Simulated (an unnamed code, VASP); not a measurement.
# HCCl3 in VASP and in the unnamed code

INCAR

```
SYSTEM = HCCl3
  ALGO = Normal
  DIPOL = 0.5 0.5 0.666
  EDIFF = 1E-6
  ENCUT = 520
  GGA = PE
  GGA_COMPAT = .FALSE.
  IDIPOL = 3
  ISIF = 2
  ISMEAR = 0
  IVDW = 12
  LASPH = .TRUE.
  LCHARG = .TRUE.
  LDIPOL = .TRUE.
  LELF = .TRUE.
  LREAL = .FALSE.
  LVACPOTAV = .TRUE.
  LVHAR = .TRUE.
  LWAVE = .FALSE.
  NBANDS = 21
  NELM = 120
  NELMDL = -8
  PREC = Accurate
  SIGMA = 0.1
```

KPOINTS

```
k-points
0
G
  3 3 1
  0 0 0
```

File POSCAR:

```
HCCl3
1.0
    6.0686302234      0.0000000000      0.0000000000
    0.0000000000      6.0686302234      0.0000000000
    0.0000000000      0.0000000000     26.8619543752
Cl C H
3 1 1
Direct
    0.3910475181      1.4274193174      0.6582864931
    0.0523133365      1.0806879783      0.6545047493
    0.5192561382      0.9673285088      0.6376033480
    0.3296783321      1.1459358873      0.6694694454
    0.3517770858      1.1152816470      0.7091701115
```

Input for the unnamed code:

```yaml
crystal:
  lattice:
    - [6.0686302234, 0.0, 0.0]
    - [0.0, 6.0686302234, 0.0]
    - [0.0, 0.0, 26.8619543752]
  atoms:
    - { symbol: Cl, position: [0.3910475181, 1.4274193174, 0.6582864931] }
    - { symbol: C, position: [0.3296783321, 1.1459358873, 0.6694694454] }
    - { symbol: Cl, position: [0.0523133365, 1.0806879783, 0.6545047493] }
    - { symbol: Cl, position: [0.5192561382, 0.9673285088, 0.637603348] }
    - { symbol: H, position: [0.3517770858, 1.115281647, 0.7091701115] }
basis:
  ecutwfc: 420
kpoints:
  mp_grid: { grid: [3, 3, 1] }
hamiltonian:
  xc: pbe
  dispersion: d3bj
scf:
  occupations: { method: gaussian, width: 0.1 }
output:
  forces: true
  eigenvalues: true
  write_density: true
  volumetric_format: npy
efield:
  axis: 3
  dipole_correction: true
  ramp_width: 0.04
```

Alike in both runs: task single point; functional PBE; dispersion D3(BJ); k mesh 3 × 3 × 1; occupations gaussian, width 0.1 eV; no spin polarisation.

```csv
,VASP,unnamed code
version,VASP 6.6.1,unnamed code
potentials or method,"VASP PAW PBE potentials, release 64 (Cl, C, H)","scalar-relativistic, plane waves, PAW"
plane-wave cutoff (eV),520,420
valence electrons in the cell,26,26
```

```tsv
	VASP	unnamed code	unnamed code less VASP
gap on the k mesh at the Fermi level (eV)	5.10	5.05	-0.058
least direct gap on the mesh (eV)	5.10	5.05	-0.058
rms of the force components (eV/Å)	0.133	0.098	-0.0345
```

Run times:

- unnamed code: 4.3 s of wall time on 4 threads of an Intel Xeon at 2.7 GHz, started by `dft run input.yaml --threads 4 --pin off --max-ram 10240MiB --backend cpu --events-out ev --progress --plain --runs-dir out`.

Each time is that of a single run on a host shared with other jobs, which can slow it. A run may also have computed things that aren't shown. The unnamed code was a development build. These times show the scale of the cost.
